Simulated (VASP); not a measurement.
# Ag4Cl (Im-3m) in VASP: further runs

Ag4Cl is run at these levels: PBE; tasks: single point, relaxation of cell and atoms.

Everything below comes from runs of VASP 6.6.1. Logs are shortened: lines on timing, memory, paths and dates and some standing lists are left out, and cuts for length are marked.

### 1 The cell of the first run

It takes space group Im-3m (No. 229, cubic). Conventional cell: a = 6.167 Å, b = 6.167 Å, c = 6.167 Å, α = 90.00°, β = 90.00°, γ = 90.00°. Within 3.5 Å of Ag (site symmetry -3m) lie 2 Cl at 2.67 Å and 6 Ag at 3.08 Å. Within 3.5 Å of Cl (site symmetry m-3m) lie 8 Ag at 2.67 Å.

The cell was generated, and may not be a known phase.

### 2 Single point, PBE

File INCAR:

```
SYSTEM = Ag4Cl
PREC     = Accurate       ! precision mode
ENCUT    = 500            ! plane-wave cutoff, eV
EDIFF    = 1E-6           ! SCF threshold, eV
ISMEAR   = 0              ! smearing method
SIGMA    = 0.1            ! smearing width, eV
LREAL    = .FALSE.        ! projectors in reciprocal space
LASPH    = .TRUE.         ! aspherical terms in the spheres
NELM     = 120            ! most SCF steps
ALGO     = Normal         ! electronic algorithm
ISIF     = 2              ! what is computed and relaxed
LWAVE    = .FALSE.        ! write WAVECAR
LCHARG   = .FALSE.        ! write CHGCAR
GGA      = PE             ! functional
NBANDS   = 34             ! bands
GGA_COMPAT= .FALSE.
```

File KPOINTS:

```
Automatic mesh
0
G
  4 4 4
  0 0 0
```

File POSCAR:

```
Ag4Cl
1.0
   -3.0836714110      3.0836714110      3.0836714110
    3.0836714110     -3.0836714110      3.0836714110
    3.0836714110      3.0836714110     -3.0836714110
Ag Cl
4 1
Direct
    0.0000000000      0.0000000000      0.5000000000
    0.0000000000      0.5000000000      0.0000000000
    0.5000000000      0.0000000000      0.0000000000
    0.5000000000      0.5000000000      0.5000000000
    0.0000000000      0.0000000000      0.0000000000
```

Potentials or basis: VASP PAW PBE potentials, release 64 (Ag, Cl).

Started as:

```
$ cat potpaw_PBE.64/Ag/POTCAR potpaw_PBE.64/Cl/POTCAR > POTCAR
$ mpirun -np 1 vasp_std > vasp.out
```

OUTCAR:

```text
SYSTEM = Ag4Cl
   PREC = Accurate
   ENCUT = 500
   EDIFF = 1E-6
   ISMEAR = 0
   LREAL = .FALSE.
   LASPH = .TRUE.
   NELM = 120
   ISIF = 2
   GGA = PE

 ion  position               nearest neighbor table
   1  0.000  0.000  0.500-   5 2.67   5 2.67   4 3.08   2 3.08   3 3.08   2 3.08   3 3.08   4 3.08

   2  0.000  0.500  0.000-   5 2.67   5 2.67   4 3.08   1 3.08   3 3.08   1 3.08   4 3.08   3 3.08

   3  0.500  0.000  0.000-   5 2.67   5 2.67   4 3.08   1 3.08   4 3.08   2 3.08   1 3.08   2 3.08

   4  0.500  0.500  0.500-   5 2.67   5 2.67   3 3.08   1 3.08   3 3.08   2 3.08   1 3.08   2 3.08

   5  0.000  0.000  0.000-   1 2.67   2 2.67   3 2.67   4 2.67   1 2.67   2 2.67   3 2.67   4 2.67

  LATTYP: Found a body centered cubic cell.
 ALAT       =     6.1673428220

  Lattice vectors:

 A1 = (  -3.0836714110,   3.0836714110,   3.0836714110)
 A2 = (   3.0836714110,  -3.0836714110,   3.0836714110)
 A3 = (   3.0836714110,   3.0836714110,  -3.0836714110)

Analysis of symmetry for initial positions (statically):
=====================================================================
 Subroutine PRICEL returns:
 Original cell was already a primitive cell.

 Routine SETGRP: Setting up the symmetry group for a
 body centered cubic supercell.

 Subroutine GETGRP returns: Found 48 space group operations
 (whereof 48 operations were pure point group operations)
 out of a pool of 48 trial point group operations.

The static configuration has the point symmetry O_h .

Analysis of symmetry for dynamics (positions and initial velocities):
=====================================================================
 Subroutine PRICEL returns:
 Original cell was already a primitive cell.

 Routine SETGRP: Setting up the symmetry group for a
 body centered cubic supercell.

 Subroutine GETGRP returns: Found 48 space group operations
 (whereof 48 operations were pure point group operations)
 out of a pool of 48 trial point group operations.

The dynamic configuration has the point symmetry O_h .

 Subroutine INISYM returns: Found 48 space group operations
 (whereof 48 operations are pure point group operations),
 and found     1 'primitive' translations

----------------------------------------------------------------------------------------

                                     Primitive cell

  volume of cell :     117.2909

  direct lattice vectors                    reciprocal lattice vectors
    -3.083671411  3.083671411  3.083671411     0.000000000  0.162144384  0.162144384
     3.083671411 -3.083671411  3.083671411     0.162144384  0.000000000  0.162144384
     3.083671411  3.083671411 -3.083671411     0.162144384  0.162144384  0.000000000

  length of vectors
     5.341075558  5.341075558  5.341075558     0.229306786  0.229306786  0.229306786

  position of ions in fractional coordinates (direct lattice)
     0.000000000  0.000000000  0.500000000
     0.000000000  0.500000000  0.000000000
     0.500000000  0.000000000  0.000000000
     0.500000000  0.500000000  0.500000000
     0.000000000  0.000000000  0.000000000

  ion indices of the primitive-cell ions
   primitive index   ion index
                 1           1
                 2           2
                 3           3
                 4           4
                 5           5

----------------------------------------------------------------------------------------

 KPOINTS: Automatic mesh

Automatic generation of k-mesh.
 Grid dimensions read from file:
 generate k-points for:    4    4    4

 Generating k-lattice:

  Cartesian coordinates                     Fractional coordinates (reciprocal lattice)
     0.000000000  0.040536096  0.040536096     0.250000000  0.000000000  0.000000000
     0.040536096  0.000000000  0.040536096     0.000000000  0.250000000  0.000000000
     0.040536096  0.040536096  0.000000000     0.000000000  0.000000000  0.250000000

  Length of vectors
     0.057326697  0.057326697  0.057326697

  Shift w.r.t. Gamma in fractional coordinates (k-lattice)
     0.000000000  0.000000000  0.000000000

 Subroutine IBZKPT returns following result:
 ===========================================

 Found      8 irreducible k-points:

 Following reciprocal coordinates:
            Coordinates               Weight
  0.000000  0.000000  0.000000      1.000000
  0.250000  0.000000  0.000000     12.000000
  0.500000  0.000000  0.000000      6.000000
  0.250000  0.250000  0.000000     24.000000
  0.250000  0.250000  0.250000      2.000000
 -0.250000  0.250000  0.250000      6.000000
  0.500000  0.500000  0.250000     12.000000
  0.500000  0.500000  0.500000      1.000000
   k-points           NKPTS =      8   k-points in BZ     NKDIM =      8   number of bands    NBANDS=     34
   number of dos      NEDOS =    301   number of ions     NIONS =      5
   total plane-waves  NPLWV =  64000
   dimension x,y,z NGX =    40 NGY =   40 NGZ =   40
   dimension x,y,z NGXF=    80 NGYF=   80 NGZF=   80
[... 49 lines left out ...]
 NGX is ok and might be reduce to    40

 number of electron      50.9999978 magnetization

 Free energy of the ion-electron system (eV)
  ---------------------------------------------------
  ext. energy  EPLUGINS =         0.00000000
  ---------------------------------------------------
  free energy    TOTEN  =       -10.10697173 eV

  energy without entropy =      -10.08736303  energy(sigma->0) =      -10.09716738

 E-fermi :   5.0413     XC(G=0):  -9.9874

 val. band max:        5.0410480534   @ k =   0.2500   0.2500   0.2500
 cond. band min:       5.0715862621   @ k =   0.5000   0.5000   0.2500
 fundamental gap:      0.0305382087
 Fermi energy:         5.0412861699

 k-point     1 :       0.0000    0.0000    0.0000
  band No.  band energies     occupation
      1     -12.4810      2.00000
      2      -0.9004      2.00000
      3      -0.9004      2.00000
      4      -0.9004      2.00000
      5      -0.2672      2.00000
      6      -0.2672      2.00000
[... 26 lines left out ...]
     33      11.0401      0.00000
     34      11.0401      0.00000

 k-point     2 :       0.2500    0.0000    0.0000
  band No.  band energies     occupation
      1     -12.4288      2.00000
      2      -1.8692      2.00000
      3      -1.5132      2.00000
      4      -1.1795      2.00000
      5      -0.1301      2.00000
      6       0.1154      2.00000
[... 26 lines left out ...]
     33      10.8283      0.00000
     34      11.6307      0.00000

 k-point     3 :       0.5000    0.0000    0.0000
  band No.  band energies     occupation
      1     -12.3752      2.00000
      2      -2.4507      2.00000
      3      -1.8897      2.00000
      4      -1.3482      2.00000
      5       0.0130      2.00000
      6       0.1533      2.00000
[... 26 lines left out ...]
     33      11.8328      0.00000
     34      12.1257      0.00000

 k-point     4 :       0.2500    0.2500    0.0000
  band No.  band energies     occupation
      1     -12.3753      2.00000
      2      -2.3032      2.00000
      3      -1.9505      2.00000
      4      -1.5275      2.00000
      5       0.0883      2.00000
      6       0.3331      2.00000
[... 26 lines left out ...]
     33      11.5136      0.00000
     34      12.5307      0.00000

 k-point     5 :       0.2500    0.2500    0.2500
  band No.  band energies     occupation
      1     -12.3736      2.00000
      2      -1.9427      2.00000
      3      -1.9427      2.00000
      4      -1.9427      2.00000
      5       0.5706      2.00000
      6       0.5706      2.00000
[... 26 lines left out ...]
     33      12.1244      0.00000
     34      12.1251      0.00000

 k-point     6 :      -0.2500    0.2500    0.2500
  band No.  band energies     occupation
      1     -12.3773      2.00000
      2      -1.9961      2.00000
      3      -1.9590      2.00000
      4      -1.9590      2.00000
      5      -0.1252      2.00000
      6       0.1103      2.00000
[... 26 lines left out ...]
     33      11.5862      0.00000
     34      13.1786      0.00000

 k-point     7 :       0.5000    0.5000    0.2500
  band No.  band energies     occupation
      1     -12.3243      2.00000
      2      -2.5209      2.00000
      3      -2.2828      2.00000
      4      -2.0711      2.00000
      5       0.0228      2.00000
      6       0.0571      2.00000
[... 26 lines left out ...]
     33      10.6579      0.00000
     34      14.1172      0.00000

 k-point     8 :       0.5000    0.5000    0.5000
  band No.  band energies     occupation
      1     -12.2720      2.00000
      2      -2.5867      2.00000
      3      -2.5867      2.00000
      4      -2.5867      2.00000
      5      -0.0126      2.00000
      6      -0.0126      2.00000
[... 26 lines left out ...]
     33       9.6973      0.00000
     34      13.5676      0.00000

------------------------ aborting loop because EDIFF is reached ----------------------------------------

  FORCE on cell =-STRESS in cart. coord.  units (eV):
  Direction    XX          YY          ZZ          XY          YZ          ZX
  --------------------------------------------------------------------------------------
  -------------------------------------------------------------------------------------
  Total        0.1797750      0.1797750      0.1797750     -0.0000000     -0.0000000      0.0000000
  in kB        2.4557014      2.4557014      2.4557014     -0.0000000     -0.0000000      0.0000000
  external PRESSURE =       2.4557014 kB  Pullay stress =       0.0000000 kB

 VOLUME and BASIS-vectors are now :
 -----------------------------------------------------------------------------
  energy-cutoff  :      500.00
  volume of cell :      117.29
      direct lattice vectors                 reciprocal lattice vectors
    -3.083671411  3.083671411  3.083671411     0.000000000  0.162144384  0.162144384
     3.083671411 -3.083671411  3.083671411     0.162144384  0.000000000  0.162144384
     3.083671411  3.083671411 -3.083671411     0.162144384  0.162144384  0.000000000

 POSITION                                       TOTAL-FORCE (eV/Angst)
 -----------------------------------------------------------------------------------
      1.54184      1.54184     -1.54184        -0.000000      0.000000     -0.000000
      1.54184     -1.54184      1.54184         0.000000     -0.000000      0.000000
     -1.54184      1.54184      1.54184         0.000000      0.000000      0.000000
      1.54184      1.54184      1.54184        -0.000000      0.000000     -0.000000
      0.00000      0.00000      0.00000         0.000000      0.000000     -0.000000
 -----------------------------------------------------------------------------------
    total drift:                                0.000000     -0.000000      0.000000

  FREE ENERGIE OF THE ION-ELECTRON SYSTEM (eV)
  ---------------------------------------------------
  free  energy   TOTEN  =       -10.1069717334 eV

  energy  without entropy=      -10.0873630315  energy(sigma->0) =      -10.09716738
```

Wall time 67 s (1 thread of Intel Xeon 8481C, shared host); peak memory 0.24 GiB.

Results:

```
Free energy            : -10.1070 eV
Pressure               : 0.2 GPa
Band gap on the k mesh : zero (an odd number of electrons rules out a gap without spin polarisation)
```

Caveat: the k points lie up to 0.36 Å⁻¹ apart, too coarse for converged energies and pressures of a metal.

### 3 Relaxation of cell and atoms, PBE

This run uses another cell than the first one, of 21.58 Å³/atom.

File INCAR:

```
  PREC = Accurate
  ENCUT = 500
  EDIFF = 1E-7
  ISMEAR = 0
  SIGMA = 0.1
  LREAL = F
  LASPH = T
  NELM = 120
  ALGO = Normal
  ISIF = 3
  LWAVE = F
  LCHARG = F
  GGA = PE
  IBRION = 2
  NSW = 90
  EDIFFG = -0.04
  GGA_COMPAT = F
  NELMIN = 4
```

File KPOINTS:

```
Automatic mesh
0
Gamma
  4 4 4
```

Changes to POSCAR since step 2:

```diff
@@ -2,5 +2,5 @@
 1.0
-   -3.0836714110      3.0836714110      3.0836714110
-    3.0836714110     -3.0836714110      3.0836714110
-    3.0836714110      3.0836714110     -3.0836714110
+   -2.9991219900      2.9991219900      2.9991219900
+    2.9991219900     -2.9991219900      2.9991219900
+    2.9991219900      2.9991219900     -2.9991219900
 Ag Cl
```

Potentials or basis: VASP PAW PBE potentials, release 64 (Ag, Cl).

Started as:

```
$ cat potpaw_PBE.64/Ag/POTCAR potpaw_PBE.64/Cl/POTCAR > POTCAR
$ mpirun -np 1 vasp_std > vasp.out
```

It took 2.4 min on 1 thread of Intel Xeon 8481C, shared host; peak memory 0.24 GiB.

It converged, with:

```
Free energy                           : -10.1059 eV
Relaxed volume                        : 23.64 Å³/atom
Relaxed cell                          : a = 5.355 Å, b = 5.355 Å, c = 5.355 Å, α = 109.47°, β = 109.47°, γ = 109.47°
Space group after relaxing (to 0.1 Å) : Im-3m (No. 229)
Energy gained by relaxing             : 24.6 meV/atom
Ionic steps                           : 3
Pressure after relaxing               : 0.0 GPa
Band gap on the k mesh                : zero (an odd number of electrons rules out a gap without spin polarisation)
```

The path:
| step | energy change (eV) | largest force (eV/Å) | pressure (GPa) | volume (Å³) |
| --- | --- | --- | --- | --- |
| 1 | 0.0000 | 0.0000 | 4.27 | 107.91 |
| 2 | -0.1221 | 0.0000 | 0.31 | 117.14 |
| 3 | -0.1230 | 0.0000 | -0.02 | 118.19 |

Final structure:
```yaml
crystal:
  lattice:
    - [-3.09154, 3.09154, 3.09154]
    - [3.09154, -3.09154, 3.09154]
    - [3.09154, 3.09154, -3.09154]
  atoms:
    - { symbol: Ag, position: [0.00000, 0.00000, 0.50000] }
    - { symbol: Ag, position: [0.00000, 0.50000, 0.00000] }
    - { symbol: Ag, position: [0.50000, 0.00000, 0.00000] }
    - { symbol: Ag, position: [0.50000, 0.50000, 0.50000] }
    - { symbol: Cl, position: [0.00000, 0.00000, 0.00000] }
```

Levels at points of the mesh, in eV from the Fermi level:
```csv
k point,band 22,band 23,band 24,band 25,band 26,band 27,band 28,band 29
"(0.00, 0.00, 0.00)",-3.29,-3.14,-3.14,-3.14,2.75,2.75,2.75,3.10
"(0.50, 0.00, 0.00)",-3.75,-3.74,-2.75,-1.85,0.23,0.75,2.98,3.05
"(0.50, 0.50, 0.50)",-2.42,-2.42,-2.42,-0.59,-0.59,1.88,1.88,1.88
```

Caveat: the k points lie up to 0.36 Å⁻¹ apart in the final cell, too coarse for converged energies and pressures of a metal.

### 4 Single point, PBE, collinear spin

This run uses another cell than the first one, of 21.58 Å³/atom.

File INCAR:

```
PREC = Accurate ; ENCUT = 500
EDIFF = 1E-6 ; ISMEAR = 0
SIGMA = 0.1 ; LREAL = F
LASPH = T ; NELM = 200
ALGO = Normal ; ISIF = 2
LWAVE = F ; LCHARG = F
ISPIN = 2 ; MAGMOM = 1 1 1 1 0
LORBIT = 11 ; LMAXMIX = 4
GGA = PE ; NBANDS = 38
GGA_COMPAT = F
```

File KPOINTS:

```
regular mesh
0
Gamma
  4 4 4
```

POSCAR is that of step 3.

Started as:

```
$ cat potpaw_PBE.64/Ag/POTCAR potpaw_PBE.64/Cl/POTCAR > POTCAR
$ mpirun -np 1 vasp_std > vasp.out
```

Wall time 2.3 min (1 thread of Intel Xeon 8481C, shared host); peak memory 0.29 GiB.

The run converged. Its results:

| Property | Result |
| --- | --- |
| Free energy | -9.9829 eV |
| Pressure | 4.3 GPa |
| Net moment | 0.00 μB per cell |
| Valence electrons inside the program's atomic spheres | Ag 9.78; Cl 5.05 |

Levels at points of the mesh, in eV from the Fermi level:
Spin up:
```tsv
k point	band 23	band 24	band 25	band 26	band 27	band 28
(0.00, 0.00, 0.00)	-3.20	-3.20	-3.20	2.69	2.69	2.69
(0.50, 0.00, 0.00)	-3.90	-2.76	-1.98	0.39	0.78	3.04
(0.50, 0.50, 0.50)	-2.38	-2.38	-0.95	-0.95	2.22	2.22
```
Spin down:
| k point | band 22 | band 23 | band 24 | band 25 | band 26 | band 27 | band 28 | band 29 |
| --- | --- | --- | --- | --- | --- | --- | --- | --- |
| (0.00, 0.00, 0.00) | -3.32 | -3.20 | -3.20 | -3.20 | 2.69 | 2.69 | 2.69 | 3.43 |
| (0.50, 0.00, 0.00) | -3.92 | -3.90 | -2.76 | -1.98 | 0.39 | 0.78 | 3.04 | 3.08 |
| (0.50, 0.50, 0.50) | -2.38 | -2.38 | -2.38 | -0.95 | -0.95 | 2.22 | 2.22 | 2.22 |

Caveat: the k points lie up to 0.37 Å⁻¹ apart.

### 5 Single point, PBE, collinear spin

File INCAR:

```
PREC = Accurate
ENCUT = 500
EDIFF = 1E-6
ISMEAR = 0
SIGMA = 0.1
LREAL = False
LASPH = True
NELM = 200
ALGO = Normal
ISIF = 2
LWAVE = False
LCHARG = False
ISPIN = 2
MAGMOM = 1 1 1 1 0
LORBIT = 11
LMAXMIX = 4
GGA = PE
NBANDS = 38
GGA_COMPAT = False
```

KPOINTS is that of step 4.

Changes to POSCAR since step 4:

```diff
@@ -2,5 +2,5 @@
 1.0
-   -2.9991219900      2.9991219900      2.9991219900
-    2.9991219900     -2.9991219900      2.9991219900
-    2.9991219900      2.9991219900     -2.9991219900
+   -3.0836714110      3.0836714110      3.0836714110
+    3.0836714110     -3.0836714110      3.0836714110
+    3.0836714110      3.0836714110     -3.0836714110
 Ag Cl
```

Started as:

```
$ cat potpaw_PBE.64/Ag/POTCAR potpaw_PBE.64/Cl/POTCAR > POTCAR
$ mpirun -np 1 vasp_std > vasp.out
```

It took 2.2 min on 1 thread of Intel Xeon 8481C, shared host; peak memory 0.29 GiB.

It converged, with:

| Item | Value |
| --- | --- |
| Free energy | -10.1070 eV |
| Pressure | 0.2 GPa |
| Net moment | 0.00 μB per cell |
| Valence electrons inside the program's atomic spheres | Ag 9.73; Cl 5.04 |

Levels at points of the mesh, in eV from the Fermi level:
Spin up:
```csv
k point,band 22,band 23,band 24,band 25,band 26,band 27,band 28,band 29
"(0.00, 0.00, 0.00)",-3.29,-3.15,-3.15,-3.15,2.74,2.74,2.74,3.12
"(0.50, 0.00, 0.00)",-3.76,-3.76,-2.75,-1.86,0.24,0.75,2.98,3.05
"(0.50, 0.50, 0.50)",-2.42,-2.42,-2.42,-0.62,-0.62,1.91,1.91,1.91
```
Spin down:
```csv
k point,band 22,band 23,band 24,band 25,band 26,band 27,band 28,band 29
"(0.00, 0.00, 0.00)",-3.29,-3.15,-3.15,-3.15,2.75,2.75,2.75,3.12
"(0.50, 0.00, 0.00)",-3.76,-3.76,-2.75,-1.86,0.24,0.75,2.98,3.05
"(0.50, 0.50, 0.50)",-2.42,-2.42,-2.42,-0.62,-0.62,1.91,1.91,1.91
```

Caveat: the k points lie up to 0.36 Å⁻¹ apart.

### 6 Summary

| task | spin | cell | gap on the mesh (eV) | pressure (GPa) | moment (μB) |
| --- | --- | --- | --- | --- | --- |
| single point | off | a = 5.341 Å, angles 109.5°, 5 atoms | none | 0.2 | - |
| relaxation of cell and atoms | off | relaxed from a = 5.195 Å, angles 109.5°, 5 atoms | none | 0.0 | - |
| single point | collinear | a = 5.195 Å, angles 109.5°, 5 atoms | none | 4.3 | 0.00 |
| single point | collinear | a = 5.341 Å, angles 109.5°, 5 atoms | none | 0.2 | 0.00 |

Alike in all rows: level PBE; potentials or basis VASP PAW PBE potentials, release 64 (Ag, Cl); k mesh 4 × 4 × 4; cutoff (eV) 500; smearing gaussian 0.1 eV.

Caveats: all runs use coarse meshes.

Absolute energies hang on the potentials; compare differences alone.

The gap in the log of VASP goes by the Fermi energy; the results here count the filled bands.